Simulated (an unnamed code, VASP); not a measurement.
**Ti: VASP beside the unnamed code**

The input INCAR:

```
SYSTEM = Ti
PREC     = Accurate       ! precision mode
ENCUT    = 600            ! plane-wave cutoff, eV
EDIFF    = 1E-6           ! SCF threshold, eV
ISMEAR   = 0              ! smearing method
SIGMA    = 0.1            ! smearing width, eV
LREAL    = .FALSE.        ! projectors in reciprocal space
LASPH    = .TRUE.         ! aspherical terms in the spheres
NELM     = 60             ! most SCF steps
ALGO     = Normal         ! electronic algorithm
ISIF     = 3              ! what is computed and relaxed
LWAVE    = .FALSE.        ! write WAVECAR
LCHARG   = .FALSE.        ! write CHGCAR
GGA      = PE             ! functional
IBRION   = 2              ! ionic algorithm
NSW      = 90             ! ionic steps
EDIFFG   = -0.04          ! ionic threshold
```

Contents of KPOINTS:

```
Automatic mesh
0
G
  6 6 4
  0 0 0
```

The input POSCAR:

```
Ti
1.0
    3.6460332330      0.0000000000      0.0000000000
   -1.8230166165      3.1575574029      0.0000000000
    0.0000000000      0.0000000000      6.0159548345
Ti
4
Direct
    0.3333333333      0.6666666667      0.4375000000
    0.6666666667      0.3333333333      0.9375000000
    0.6666666667      0.3333333333      0.5625000000
    0.3333333333      0.6666666667      0.0625000000
```

Input for the unnamed code:

```yaml
crystal:
  lattice:
    - [3.646033233, 0.0, 0.0]
    - [-1.8230166165, 3.1575574029, 0.0]
    - [0.0, 0.0, 6.0159548345]
  atoms:
    - { symbol: Ti, position: [0.3333333333, 0.6666666667, 0.4375] }
    - { symbol: Ti, position: [0.6666666667, 0.3333333333, 0.9375] }
    - { symbol: Ti, position: [0.6666666667, 0.3333333333, 0.5625] }
    - { symbol: Ti, position: [0.3333333333, 0.6666666667, 0.0625] }
basis:
  ecutwfc: 420
kpoints:
  mp_grid: { grid: [6, 6, 4] }
hamiltonian:
  xc: pbe
scf:
  occupations: { method: gaussian, width: 0.1 }
  lower_state_search: "off"
output:
  forces: true
  stress: true
  eigenvalues: true
relax:
  adjacent_minimum: "off"
  f_tol: 0.04
  max_steps: 70
  cell: { stress_tol: 0.4 }
```

Alike in both runs: task relaxation of cell and atoms; functional PBE; k mesh 6 × 6 × 4; occupations gaussian, width 0.1 eV; no spin polarisation.

|  | VASP | unnamed code |
| --- | --- | --- |
| version | VASP 6.6.1 | unnamed code |
| potentials or method | VASP PAW PBE potentials, release 64 (Ti_sv), cutoff 600 eV | scalar-relativistic, plane waves, PAW |
| valence electrons in the cell | 48 | 48 |

```csv
,VASP,unnamed code,unnamed code less VASP
"gap on the k mesh at the Fermi level, each at its own relaxed structure (eV)",none,none,-
relaxed volume (Å³/atom),23.51,23.77,+0.262
relaxed cell length with the largest relative difference (Å),4.740,4.772,+0.0323
```

A gap of «none» marks a metal or a gap that the smearing closes.

Noted on VASP's run: the volume moved by over 15 %.
